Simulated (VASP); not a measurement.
Input of a VASP 6.6.1 run:

Contents of INCAR:

```
ALGO     = Normal         # electronic algorithm
EDIFF    = 1E-6           # SCF threshold, eV
ENCUT    = 700            # plane-wave cutoff, eV
GGA      = PE             # functional
GGA_COMPAT= F            
ISIF     = 2              # what is computed and relaxed
ISMEAR   = 0              # smearing method
LASPH    = T              # aspherical terms in the spheres
LCHARG   = F              # write CHGCAR
LREAL    = F              # projectors in reciprocal space
LWAVE    = F              # write WAVECAR
NBANDS   = 26             # bands
NELM     = 120            # most SCF steps
PREC     = Accurate       # precision mode
SIGMA    = 0.15           # smearing width, eV
```

The input KPOINTS:

```
k-points
0
Gamma
  14 14 10
```

The input POSCAR:

```
TaN
1.0
    0.0000000000     -2.2081122572     -2.2081122572
    0.0000000000      2.2081122572     -2.2081122572
    4.4162245144      0.0000000000      0.0000000000
Ta N
2 2
Direct
    0.4635776912      0.5364223088      0.0068436534
    0.0364223088     -0.0364223088      0.4931563466
    0.5406002909      0.4593997091      0.5154656992
   -0.0406002909      0.0406002909     -0.0154656992
```

Potentials or basis: VASP PAW PBE potentials, release 64 (Ta_sv_GW, N).

Launch:

```bash
$ cat potpaw_PBE.64/Ta_sv_GW/POTCAR potpaw_PBE.64/N/POTCAR > POTCAR
$ mpirun -np 1 vasp_std > vasp.out
```

Task: What does it give for the pressure?

Result: 0.4 GPa.

Task: Estimate the band gap on the k mesh.

Result: Zero (bands 18 and 19 overlap by 3.03 eV).

Task: Predict the largest force.

Result: 0.859 eV/Å.

Forces in eV/Å, atoms in the order of the input:
```
Ta   0.817 -0.264  0.000
Ta  -0.817  0.264  0.000
N   -0.144  0.410  0.000
N    0.144 -0.410  0.000
```

Caveat: the cell differs from its parent crystal (atoms displaced along several vibrational modes); the stress differs along the axes, from -5 to 8 GPa; spin-orbit coupling is left out, which moves the levels of the heavy elements.

Time and hardware: the PBE single point behind this (4 atoms in its input) took 8.7 min (wall time) on one MPI rank of Intel Xeon Platinum 8559C (Emerald Rapids). The host was shared with other jobs.
